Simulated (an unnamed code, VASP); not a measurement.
# CuH2: VASP beside the unnamed code

```
CELL_PARAMETERS angstrom
5.00460 0.00000 0.00000
0.00000 5.59241 0.00000
0.00000 0.00000 3.22878
ATOMIC_POSITIONS crystal
Cu 0.00000 0.00000 0.00000
Cu 0.50000 0.50000 0.50000
H 0.75000 0.66667 0.00000
H 0.75000 0.16667 0.50000
H 0.25000 0.83333 0.50000
H 0.25000 0.33333 0.00000
```

Change from the starting cell: ordered vacancies on the cation sites of nickel arsenide (Pnnm, No. 58).

Alike in both runs: task relaxation of cell and atoms; functional PBE; k mesh 4 × 4 × 6; occupations gaussian, width 0.1 eV; no spin polarisation.

|  | VASP | unnamed code |
| --- | --- | --- |
| version | VASP 6.6.1 | unnamed code |
| potentials or method | VASP PAW PBE potentials, release 64 (Cu, H) | scalar-relativistic, plane waves, PAW |
| plane-wave cutoff (eV) | 600 | 420 |
| valence electrons in the cell | 26 | 42 |

The unnamed code gave:

| Quantity | Value |
| --- | --- |
| gap on the k mesh at the Fermi level, each at its own relaxed structure (eV) | none |
| relaxed volume (Å³/atom) | 10.11 |
| relaxed length of the cell vector where the two differ most in proportion (Å) | 5.228 |

Estimate VASP's values.

gap on the k mesh at the Fermi level, each at its own relaxed structure (eV): none; relaxed volume (Å³/atom): 9.69; relaxed length of the cell vector where the two differ most in proportion (Å): 5.040.

A gap of «none» marks a metal or a gap that the smearing closes. VASP's potentials hold 26 valence electrons a cell and the unnamed code's 42, so a difference there can come from the potentials and not from the codes.

Noted on VASP's run: the volume moved by over 15 %.

How long it took:

- unnamed code: 64 s of wall time on 1 thread of an Intel Xeon at 2.7 GHz, started by `dft run input.yaml --threads 1 --pin off --max-ram 2560MiB --backend cpu --events-out ev --progress --plain --runs-dir out`.

Each run was timed once on a shared host, so it is rough. The unnamed code's time covers its whole relaxation, of 13 steps. The unnamed code was a development build.
